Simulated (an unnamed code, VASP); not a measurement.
Si: VASP beside the unnamed code

```xyz
2
Lattice="0.0000 2.7106 2.7106 2.7106 0.0000 2.7106 2.7106 2.7106 0.0000" Properties=species:S:1:pos:R:3 pbc="T T T"
Si    2.7106    2.7106    2.7106
Si    4.0658    4.0658    4.0658
```

Alike in both runs: functional PBE; dispersion D3(BJ); k mesh 12 × 12 × 12; occupations gaussian, width 0.02 eV; no spin polarisation.

The unnamed code relaxed the structure, and its values are those at the end. VASP's run is a single point on that final structure, the one shown.

|  | VASP | unnamed code |
| --- | --- | --- |
| version | VASP 6.6.1 | unnamed code |
| potentials or method | VASP PAW PBE potentials, release 64 (Si) | scalar-relativistic, plane waves, PAW |
| plane-wave cutoff (eV) | 500 | 420 |
| valence electrons in the cell | 8 | 8 |

The unnamed code gave:

```
gap on the k mesh at the Fermi level (eV) : 0.56
least direct gap on the mesh (eV)         : 2.56
pressure (GPa)                            : 0.0
```

Question: Which values does VASP return?

Answer: gap on the k mesh at the Fermi level (eV): 0.56; least direct gap on the mesh (eV): 2.57; pressure (GPa): -0.1.

How long it took:

|  | VASP | unnamed code |
| --- | --- | --- |
| wall time | not given | 3.5 s |
| run on | 1 core | 2 threads |
| processor | Intel Xeon 8259CL | Intel Xeon at 2.6 GHz (Ice Lake) |
| launch command | `mpirun -np 1 vasp_std > vasp.out` | `dft run input.yaml --threads 2 --pin off --max-ram 6144MiB --backend cpu --events-out ev --progress --plain --runs-dir out` |

Each run was timed once on a host shared with other jobs, which can slow it. The unnamed code's time covers its whole relaxation, of 2 steps. The unnamed code was a development build.
